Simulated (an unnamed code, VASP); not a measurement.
**BaTiO3 in VASP and in the unnamed code**

The input INCAR:

```
SYSTEM = BaTiO3
PREC = Accurate
ENCUT = 600
EDIFF = 1E-7
ISMEAR = 0
SIGMA = 0.02
LREAL = .FALSE.
LASPH = .TRUE.
NELM = 120
ALGO = Normal
ISIF = 3
LWAVE = .FALSE.
LCHARG = .FALSE.
GGA = PS
IBRION = 2
NSW = 100
EDIFFG = -0.002
GGA_COMPAT = .FALSE.
NELMIN = 4
```

File KPOINTS:

```
Automatic mesh
0
G
  10 10 10
  0 0 0
```

File POSCAR:

```
BaTiO3
1.0
    3.9833338700      0.0000000000      0.0000000000
    0.0000000000      2.8625951100      2.8753395300
    0.0000000000     -2.8625951100      2.8753395300
Ba Ti O
1 1 3
Direct
    0.0000000000      0.0034138500      0.0034138500
    0.5000000000      0.5185038200      0.5185038200
    0.5000000000      0.9784256700      0.4913519000
    0.5000000000      0.4913519000      0.9784256700
    0.0000000000      0.4882047600      0.4882047600
```

Input for the unnamed code:

```yaml
crystal:
  lattice:
    - [3.98333387, 0.0, 0.0]
    - [0.0, 2.86259511, 2.87533953]
    - [0.0, -2.86259511, 2.87533953]
  atoms:
    - { symbol: Ba, position: [0.0, 0.00341385, 0.00341385] }
    - { symbol: Ti, position: [0.5, 0.51850382, 0.51850382] }
    - { symbol: O, position: [0.5, 0.97842567, 0.4913519] }
    - { symbol: O, position: [0.5, 0.4913519, 0.97842567] }
    - { symbol: O, position: [0.0, 0.48820476, 0.48820476] }
basis:
  ecutwfc: 420
kpoints:
  mp_grid: { grid: [10, 10, 10] }
hamiltonian:
  xc: pbesol
  pseudopotentials: { kind: paw, paw: { folder: soft_1 } }
scf:
  occupations: { method: gaussian, width: 0.02 }
output:
  forces: true
  stress: true
  eigenvalues: true
relax:
  adjacent_minimum: "off"
  f_tol: 0.002
  max_steps: 80
  cell: { stress_tol: 0.02 }
```

Alike in both runs: task relaxation of cell and atoms; functional PBEsol; k mesh 10 × 10 × 10; occupations gaussian, width 0.02 eV; no spin polarisation.

|  | VASP | unnamed code |
| --- | --- | --- |
| version | VASP 6.6.1 | unnamed code |
| potentials or method | VASP PAW PBE potentials, release 64 (Ba_sv, Ti_sv, O) | scalar-relativistic, plane waves, PAW |
| plane-wave cutoff (eV) | 600 | 420 |
| valence electrons in the cell | 40 | 40 |

|  | VASP | unnamed code | unnamed code less VASP |
| --- | --- | --- | --- |
| gap on the k mesh at the Fermi level, each at its own relaxed structure (eV) | 2.10 | 2.15 | +0.055 |
| relaxed volume (Å³/atom) | 12.83 | 12.69 | -0.141 |
| relaxed length of the cell vector where the two differ most in proportion (Å) | 4.025 | 4.008 | -0.0169 |

VASP's potentials were made for PBE, not for PBEsol, and the unnamed code warns of the same on its side.

Neither program's run includes spin-orbit coupling.

Cost of the runs:

- unnamed code: 59 s of wall time on 4 threads of an Intel Xeon 6975P-C (Granite Rapids), started by `dft run input.yaml --threads 4 --pin off --max-ram 10240MiB --backend cpu --events-out ev --progress --plain --runs-dir out`.

Each time is that of a single run on a shared host, so it is rough. The unnamed code's time covers its whole relaxation, of 13 steps. The unnamed code was a development build.
